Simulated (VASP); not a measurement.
A run of VASP 6.6.1 is set up as follows.

The input INCAR:

```
SYSTEM = SiSn2Ge3
ALGO = Normal
EDIFF = 1E-6
ENCUT = 520
GGA = PE
ISIF = 2
ISMEAR = 0
LASPH = .True.
LCHARG = .False.
LREAL = .False.
LWAVE = .False.
NBANDS = 46
NELM = 80
PREC = Accurate
SIGMA = 0.1
```

Contents of KPOINTS:

```
k-points
0
Gamma
  6 6 2
  0 0 0
```

POSCAR

```
SiSn2Ge3
1.0
    4.8101369918      0.0000000000      0.0000000000
   -2.4050684959      4.1657008306      0.0000000000
    0.0000000000      0.0000000000      6.4867635055
Si Sn Ge
1 2 3
Direct
    0.0000000000      0.0000000000      0.0000000000
    0.3333333333      0.6666666667      0.1676545064
    0.6666666667      0.3333333333      0.8323454936
    0.3333333333      0.6666666667      0.6300831094
    0.6666666667      0.3333333333      0.3699168906
    0.0000000000      0.0000000000      0.5000000000
```

Potentials or basis: VASP PAW PBE potentials, release 64 (Si, Sn_d, Ge_d).

Run with:

```bash
$ cat potpaw_PBE.64/Si/POTCAR potpaw_PBE.64/Sn_d/POTCAR potpaw_PBE.64/Ge_d/POTCAR > POTCAR
$ mpirun -np 1 vasp_std > vasp.out
```

Task: Predict the pressure.

Result: 0.1 GPa.

Task: What does it give for the largest force?

Result: 0.037 eV/Å.

Task: Predict the band gap on the k mesh.

Result: Zero (bands 37 and 38 overlap by 1.78 eV).

Stress tensor (GPa, compression positive):
```
 0.16  0.00  0.00
 0.00  0.16  0.00
 0.00  0.00 -0.07
```

Caveat: the k points lie up to 0.48 Å⁻¹ apart, too coarse for converged energies and pressures of a metal; spin-orbit coupling is left out, which moves the levels of the heavy elements.

Timing: the PBE single point behind this (6 atoms in its input) took 44 s (wall time) on one MPI rank of Intel Xeon 6975P-C (Granite Rapids). The host was shared, so the time is rough.
